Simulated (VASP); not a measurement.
# CdS (Fm-3m) in VASP: single point with r2SCAN

Aim: the single point of CdS with r2SCAN.

Program: VASP 6.6.1. These are calculated values, not measurements. Logs are shortened: lines on timing, memory, paths and dates and some standing lists are left out, and cuts for length are marked.

### 1 The cell of the first run

It takes space group Fm-3m (No. 225, cubic). The conventional cell has a = 5.506 Å, b = 5.506 Å, c = 5.506 Å, α = 90.00°, β = 90.00°, γ = 90.00°. Cd (site symmetry m-3m) has 6 S at 2.75 Å within 3.6 Å. S (site symmetry m-3m) has 6 Cd at 2.75 Å within 3.6 Å.

### 2 Single point, r2SCAN

Contents of POSCAR:

```
CdS
1.0
    0.0000000000      2.7532440000      2.7532440000
    2.7532440000      0.0000000000      2.7532440000
    2.7532440000      2.7532440000      0.0000000000
Cd S
1 1
Direct
    0.0000000000      0.0000000000      0.0000000000
    0.5000000000      0.5000000000      0.5000000000
```

Contents of INCAR.step1:

```
PREC = Accurate
ENCUT = 550
ISMEAR = 0
SIGMA = 0.01
LREAL = False
LASPH = True
NELM = 120
NBANDS = 16
GGA = PE
ALGO = Normal
EDIFF = 1E-5
LWAVE = True
LCHARG = False
GGA_COMPAT = False
```

Contents of INCAR.step2:

```
PREC = Accurate
ENCUT = 550
EDIFF = 1E-6
ISMEAR = 0
SIGMA = 0.01
LREAL = False
LASPH = True
NELM = 120
ALGO = Normal
ISIF = 2
LWAVE = False
LCHARG = False
METAGGA = R2SCAN
LMIXTAU = True
NBANDS = 16
ISTART = 1
GGA_COMPAT = False
```

Contents of KPOINTS:

```
Automatic mesh
0
Gamma
  5 5 5
```

Potentials or basis: VASP PAW PBE potentials, release 64 (Cd, S).

Launch:

```sh
$ cat potpaw_PBE.64/Cd/POTCAR potpaw_PBE.64/S/POTCAR > POTCAR
$ cp INCAR.step1 INCAR
$ mpirun -np 1 vasp_std > vasp.out
$ cp INCAR.step2 INCAR
$ mpirun -np 1 vasp_std > vasp.out
```

OUTCAR:

```text
PREC = Accurate
   ENCUT = 550
   EDIFF = 1E-6
   ISMEAR = 0
   LREAL = False
   LASPH = True
   NELM = 120
   ISIF = 2
   METAGGA = R2SCAN
   ISTART = 1

 ion  position               nearest neighbor table
   1  0.000  0.000  0.000-   2 2.75   2 2.75   2 2.75   2 2.75   2 2.75   2 2.75
   2  0.500  0.500  0.500-   1 2.75   1 2.75   1 2.75   1 2.75   1 2.75   1 2.75

  LATTYP: Found a face centered cubic cell.
 ALAT       =     5.5064880000

  Lattice vectors:

 A1 = (   0.0000000000,   2.7532440000,   2.7532440000)
 A2 = (   2.7532440000,   0.0000000000,   2.7532440000)
 A3 = (   2.7532440000,   2.7532440000,   0.0000000000)

Analysis of symmetry for initial positions (statically):
=====================================================================
 Subroutine PRICEL returns:
 Original cell was already a primitive cell.

 Routine SETGRP: Setting up the symmetry group for a
 face centered cubic supercell.

 Subroutine GETGRP returns: Found 48 space group operations
 (whereof 48 operations were pure point group operations)
 out of a pool of 48 trial point group operations.

The static configuration has the point symmetry O_h .

Analysis of symmetry for dynamics (positions and initial velocities):
=====================================================================
 Subroutine PRICEL returns:
 Original cell was already a primitive cell.

 Routine SETGRP: Setting up the symmetry group for a
 face centered cubic supercell.

 Subroutine GETGRP returns: Found 48 space group operations
 (whereof 48 operations were pure point group operations)
 out of a pool of 48 trial point group operations.

The dynamic configuration has the point symmetry O_h .

 Subroutine INISYM returns: Found 48 space group operations
 (whereof 48 operations are pure point group operations),
 and found     1 'primitive' translations

----------------------------------------------------------------------------------------

                                     Primitive cell

  volume of cell :      41.7411

  direct lattice vectors                    reciprocal lattice vectors
     0.000000000  2.753244000  2.753244000    -0.181603955  0.181603955  0.181603955
     2.753244000  0.000000000  2.753244000     0.181603955 -0.181603955  0.181603955
     2.753244000  2.753244000  0.000000000     0.181603955  0.181603955 -0.181603955

  length of vectors
     3.893675005  3.893675005  3.893675005     0.314547277  0.314547277  0.314547277

  position of ions in fractional coordinates (direct lattice)
     0.000000000  0.000000000  0.000000000
     0.500000000  0.500000000  0.500000000

  ion indices of the primitive-cell ions
   primitive index   ion index
                 1           1
                 2           2

----------------------------------------------------------------------------------------

 KPOINTS: Automatic mesh

Automatic generation of k-mesh.
 Grid dimensions read from file:
 generate k-points for:    5    5    5

 Generating k-lattice:

  Cartesian coordinates                     Fractional coordinates (reciprocal lattice)
    -0.036320791  0.036320791  0.036320791     0.200000000  0.000000000  0.000000000
     0.036320791 -0.036320791  0.036320791     0.000000000  0.200000000  0.000000000
     0.036320791  0.036320791 -0.036320791     0.000000000  0.000000000  0.200000000

  Length of vectors
     0.062909455  0.062909455  0.062909455

  Shift w.r.t. Gamma in fractional coordinates (k-lattice)
     0.000000000  0.000000000  0.000000000

 Subroutine IBZKPT returns following result:
 ===========================================

 Found     10 irreducible k-points:

 Following reciprocal coordinates:
            Coordinates               Weight
  0.000000  0.000000  0.000000      1.000000
  0.200000  0.000000  0.000000      8.000000
  0.400000  0.000000  0.000000      8.000000
  0.200000  0.200000  0.000000      6.000000
  0.400000  0.200000  0.000000     24.000000
 -0.400000  0.200000  0.000000     24.000000
 -0.200000  0.200000  0.000000     12.000000
  0.400000  0.400000  0.000000      6.000000
 -0.400000  0.400000  0.000000     12.000000
 -0.400000  0.400000  0.200000     24.000000
   k-points           NKPTS =     10   k-points in BZ     NKDIM =     10   number of bands    NBANDS=     16
   number of dos      NEDOS =    301   number of ions     NIONS =      2
   total plane-waves  NPLWV =  27000
   dimension x,y,z NGX =    30 NGY =   30 NGZ =   30
   dimension x,y,z NGXF=    60 NGYF=   60 NGZF=   60
   ions per type =               1   1
   NGX,Y,Z   is equivalent  to a cutoff of  12.81, 12.81, 12.81 a.u.
   NGXF,Y,Z  is equivalent  to a cutoff of  25.62, 25.62, 25.62 a.u.
 SYSTEM =  unknown system
   PREC   = accura    normal or accurate (medium, high low for compatibility)
   ISTART =      1    job   : 0-new  1-cont  2-samecut
   ICHARG =      0    charge: 1-file 2-atom 10-const
   ISPIN  =      1    spin polarized calculation?
   LNONCOLLINEAR =      F non collinear calculations
   LSORBIT =      F    spin-orbit coupling
   LASPH  =      T    aspherical Exc in radial PAW
   ENCUT  =  550.0 eV  40.42 Ry    6.36 a.u.   7.45  7.45  7.45*2*pi/ulx,y,z
   NELM   =    120;   NELMIN=  2; NELMDL=  0     # of ELM steps
   EDIFF  = 0.1E-05   stopping-criterion for ELM
   LREAL  =      F    real-space projection
   EDIFFG = 0.1E-04   stopping-criterion for IOM
   NSW    =      0    number of steps for IOM
   IBRION =     -1    ionic relax: 0-MD 1-quasi-New 2-CG
   NFREE  =      0    steps in history (QN), initial steepest desc. (CG)
   ISIF   =      2    stress and relaxation
   ISYM   =      2    0-nonsym 1-usesym 2-fastsym
   POTIM  = 0.5000    time-step for ionic-motion
   TEBEG  =    0.0;   TEEND  =   0.0 temperature during run
   PSTRESS=    0.0 pullay stress
   NELECT =      18.0000    total number of electrons
   NUPDOWN=      -1.0000    fix difference up-down
   EMIN   =  10.00;   EMAX   =-10.00  energy-range for DOS
   EFERMI =   0.00;   METHOD = LEGACY
   ISMEAR =     0;   SIGMA  =   0.01  broadening in eV -4-tet -1-fermi 0-gaus
   EFERMI_NEDOS =   21; number of points for ismear=-14 and -15
   IALGO  =     38    algorithm
   IMIX   =      4    mixing-type and parameters
     AMIX     =   0.40;   BMIX     =  1.00
     AMIX_MAG =   1.60;   BMIX_MAG =  1.00
  volume/ion in A,a.u.               =      20.87       140.84
  Fermi-wavevector in a.u.,A,eV,Ry     =   1.236833  2.337275 20.813583  1.529755
  Thomas-Fermi vector in A             =   2.371425
   LORBIT       =      0    0 simple, 1 ext, 2 COOP (PROOUT), +10 PAW based schemes
   METAGGA = R2SCAN    functional components
   LHFCALC =     F    Hartree Fock is set to
   AEXX    =    0.0000 exact exchange contribution
   IVDW    =     0    specifies the selected vdW correction
   LEPSILON=     F    determine dielectric tensor
   LRPA    =     F    only Hartree local field effects (RPA)
 non-spin polarized calculation
 Gauss-broadening in eV      SIGMA  =   0.01
  energy-cutoff  :      550.00
  volume of cell :       41.74
 maximum number of plane-waves:      1243
 NGX is ok and might be reduce to    30

 number of electron      18.0000005 magnetization

 Free energy of the ion-electron system (eV)
  ---------------------------------------------------
  ext. energy  EPLUGINS =         0.00000000
  ---------------------------------------------------
  free energy    TOTEN  =       -29.50335033 eV

  energy without entropy =      -29.50335033  energy(sigma->0) =      -29.50335033

 E-fermi :   2.5357     XC(G=0): -10.8480

 val. band max:        2.4872216374   @ k =  -0.2000   0.2000   0.0000
 cond. band min:       3.7086252691   @ k =   0.4000   0.4000   0.0000
 fundamental gap:      1.2214036317
 Fermi energy:         2.5357434314

 k-point     1 :       0.0000    0.0000    0.0000
  band No.  band energies     occupation
      1     -10.6563      2.00000
      2      -5.3451      2.00000
      3      -5.3451      2.00000
      4      -5.3451      2.00000
      5      -5.3438      2.00000
      6      -5.3438      2.00000
[... 8 lines left out ...]
     15      14.6539      0.00000
     16      14.6539      0.00000

 k-point     2 :       0.2000    0.0000    0.0000
  band No.  band energies     occupation
      1     -10.3348      2.00000
      2      -5.4520      2.00000
      3      -5.4520      2.00000
      4      -5.3824      2.00000
      5      -5.2806      2.00000
      6      -5.2806      2.00000
[... 8 lines left out ...]
     15      13.5003      0.00000
     16      14.0203      0.00000

 k-point     3 :       0.4000    0.0000    0.0000
  band No.  band energies     occupation
      1      -9.6931      2.00000
      2      -5.6173      2.00000
      3      -5.6173      2.00000
      4      -5.5203      2.00000
      5      -5.1742      2.00000
      6      -5.1742      2.00000
[... 8 lines left out ...]
     15      15.4493      0.00000
     16      15.4493      0.00000

 k-point     4 :       0.2000    0.2000    0.0000
  band No.  band energies     occupation
      1     -10.2717      2.00000
      2      -5.4997      2.00000
      3      -5.3939      2.00000
      4      -5.3089      2.00000
      5      -5.2780      2.00000
      6      -5.2780      2.00000
[... 8 lines left out ...]
     15      15.7553      0.00000
     16      17.0356      0.00000

 k-point     5 :       0.4000    0.2000    0.0000
  band No.  band energies     occupation
      1      -9.8355      2.00000
      2      -5.4486      2.00000
      3      -5.4309      2.00000
      4      -5.4274      2.00000
      5      -5.1782      2.00000
      6      -5.1585      2.00000
[... 8 lines left out ...]
     15      16.5038      0.00000
     16      17.0426      0.00000

 k-point     6 :      -0.4000    0.2000    0.0000
  band No.  band energies     occupation
      1      -9.6014      2.00000
      2      -5.5734      2.00000
      3      -5.4968      2.00000
      4      -5.3754      2.00000
      5      -5.1606      2.00000
      6      -5.0763      2.00000
[... 8 lines left out ...]
     15      15.2981      0.00000
     16      16.9548      0.00000

 k-point     7 :      -0.2000    0.2000    0.0000
  band No.  band energies     occupation
      1      -9.9451      2.00000
      2      -5.5716      2.00000
      3      -5.5108      2.00000
      4      -5.3810      2.00000
      5      -5.2493      2.00000
      6      -5.1535      2.00000
[... 8 lines left out ...]
     15      16.4022      0.00000
     16      16.5959      0.00000

 k-point     8 :       0.4000    0.4000    0.0000
  band No.  band energies     occupation
      1      -9.8288      2.00000
      2      -5.4730      2.00000
      3      -5.2523      2.00000
      4      -5.1277      2.00000
      5      -5.1277      2.00000
      6      -4.8288      2.00000
[... 8 lines left out ...]
     15      17.0872      0.00000
     16      18.4674      0.00000

 k-point     9 :      -0.4000    0.4000    0.0000
  band No.  band energies     occupation
      1      -9.6987      2.00000
      2      -5.4525      2.00000
      3      -5.3663      2.00000
      4      -5.1837      2.00000
      5      -5.1157      2.00000
      6      -4.6007      2.00000
[... 8 lines left out ...]
     15      16.4840      0.00000
     16      18.6268      0.00000

 k-point    10 :      -0.4000    0.4000    0.2000
  band No.  band energies     occupation
      1      -9.6637      2.00000
      2      -5.4849      2.00000
      3      -5.3884      2.00000
      4      -5.3090      2.00000
      5      -5.1266      2.00000
      6      -4.8233      2.00000
[... 8 lines left out ...]
     15      16.2841      0.00000
     16      18.4680      0.00000

------------------------ aborting loop because EDIFF is reached ----------------------------------------

  FORCE on cell =-STRESS in cart. coord.  units (eV):
  Direction    XX          YY          ZZ          XY          YZ          ZX
  --------------------------------------------------------------------------------------
  -------------------------------------------------------------------------------------
  Total       -0.4448466     -0.4448466     -0.4448466     -0.0000000     -0.0000000      0.0000000
  in kB      -17.0748453    -17.0748453    -17.0748453     -0.0000000     -0.0000000      0.0000000
  external PRESSURE =     -17.0748453 kB  Pullay stress =       0.0000000 kB

 VOLUME and BASIS-vectors are now :
 -----------------------------------------------------------------------------
  energy-cutoff  :      550.00
  volume of cell :       41.74
      direct lattice vectors                 reciprocal lattice vectors
     0.000000000  2.753244000  2.753244000    -0.181603955  0.181603955  0.181603955
     2.753244000  0.000000000  2.753244000     0.181603955 -0.181603955  0.181603955
     2.753244000  2.753244000  0.000000000     0.181603955  0.181603955 -0.181603955

 POSITION                                       TOTAL-FORCE (eV/Angst)
 -----------------------------------------------------------------------------------
      0.00000      0.00000      0.00000         0.000000      0.000000      0.000000
      2.75324      2.75324      2.75324        -0.000000     -0.000000     -0.000000
 -----------------------------------------------------------------------------------
    total drift:                               -0.000000      0.000000      0.000000

  FREE ENERGIE OF THE ION-ELECTRON SYSTEM (eV)
  ---------------------------------------------------
  free  energy   TOTEN  =       -29.5033503254 eV

  energy  without entropy=      -29.5033503254  energy(sigma->0) =      -29.50335033
```

Run time: 58 s. Hardware: 1 thread of Intel Xeon 8259CL, shared host; peak memory 0.18 GiB.

Results:

```
Free energy            : -29.5034 eV
Pressure               : -1.7 GPa
Band gap on the k mesh : 1.22 eV (least direct gap 2.14 eV)
```

Levels at points of the mesh, in eV from the valence-band top:
| k point | band 7 | band 8 | band 9 | band 10 | band 11 | band 12 |
| --- | --- | --- | --- | --- | --- | --- |
| (0.00, 0.00, 0.00) | -0.71 | -0.71 | -0.71 | 1.43 | 9.70 | 9.70 |

Caveat: the PAW data sets were made with another functional, which shifts forces and pressure a little; an odd mesh through Γ misses points on the zone boundary, where band edges can lie.
